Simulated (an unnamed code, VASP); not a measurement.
## Two plane-wave programs on MgB2

File INCAR:

```
SYSTEM = MgB2
ALGO     = Normal         ! electronic algorithm
EDIFF    = 1E-7           ! SCF threshold, eV
EDIFFG   = -0.04          ! ionic threshold
ENCUT    = 600            ! plane-wave cutoff, eV
GGA      = PE             ! functional
IBRION   = 2              ! ionic algorithm
ISIF     = 3              ! what is computed and relaxed
ISMEAR   = 0              ! smearing method
LASPH    = .True.         ! aspherical terms in the spheres
LCHARG   = .False.        ! write CHGCAR
LREAL    = .False.        ! projectors in reciprocal space
LWAVE    = .False.        ! write WAVECAR
NELM     = 100            ! most SCF steps
NSW      = 90             ! ionic steps
PREC     = Accurate       ! precision mode
SIGMA    = 0.1            ! smearing width, eV
```

KPOINTS

```
k-points
0
Gamma
  6 6 6
  0 0 0
```

File POSCAR:

```
MgB2
1.0
    0.0000000000      2.4195256654      2.4195256654
    2.4195256654      0.0000000000      2.4195256654
    2.4195256654      2.4195256654      0.0000000000
Mg B
1 2
Direct
    0.0000000000      0.0000000000      0.0000000000
    0.2500000000      0.2500000000      0.2500000000
    0.7500000000      0.7500000000      0.7500000000
```

Input for the unnamed code:

```yaml
crystal:
  lattice:
    - [0.0, 2.4195256654, 2.4195256654]
    - [2.4195256654, 0.0, 2.4195256654]
    - [2.4195256654, 2.4195256654, 0.0]
  atoms:
    - { symbol: Mg, position: [0.0, 0.0, 0.0] }
    - { symbol: B, position: [0.25, 0.25, 0.25] }
    - { symbol: B, position: [0.75, 0.75, 0.75] }
basis:
  ecutwfc: 420
kpoints:
  mp_grid: { grid: [6, 6, 6] }
hamiltonian:
  xc: pbe
scf:
  occupations: { method: gaussian, width: 0.1 }
  lower_state_search: "off"
output:
  forces: true
  stress: true
  eigenvalues: true
relax:
  adjacent_minimum: "off"
  f_tol: 0.04
  max_steps: 70
  cell: { stress_tol: 0.4 }
```

Alike in both runs: task relaxation of cell and atoms; functional PBE; k mesh 6 × 6 × 6; occupations gaussian, width 0.1 eV; no spin polarisation.

|  | VASP | unnamed code |
| --- | --- | --- |
| version | VASP 6.6.1 | unnamed code |
| potentials or method | VASP PAW PBE potentials, release 64 (Mg, B), cutoff 600 eV | scalar-relativistic, plane waves, PAW |
| valence electrons in the cell | 8 | 16 |

VASP gave:

* gap on the k mesh at the Fermi level, each at its own relaxed structure (eV): none
* relaxed volume (Å³/atom): 12.35
* relaxed cell length with the largest relative difference (Å): 3.742

Q: Estimate the unnamed code's values.

A: gap on the k mesh at the Fermi level, each at its own relaxed structure (eV): none; relaxed volume (Å³/atom): 12.38; relaxed cell length with the largest relative difference (Å): 3.745.

A gap of «none» marks a metal or a gap that the smearing closes. VASP's potentials hold 8 valence electrons a cell and the unnamed code's 16, so a difference there can come from the potentials and not from the codes.

The k mesh is coarse, so the values compare programs but aren't converged. Noted on VASP's run: the volume moved by over 15 %.

Cost of the runs:

- unnamed code: 5.6 s of wall time on 1 thread of an Arm Neoverse V1, started by `dft run input.yaml --threads 1 --pin off --max-ram 2560MiB --backend cpu --events-out ev --progress --plain --runs-dir out`.

Each time is that of a single run on a shared host, so it is rough. The unnamed code's time covers its whole relaxation, of 8 steps. The unnamed code was a development build. These times show the scale of the cost.
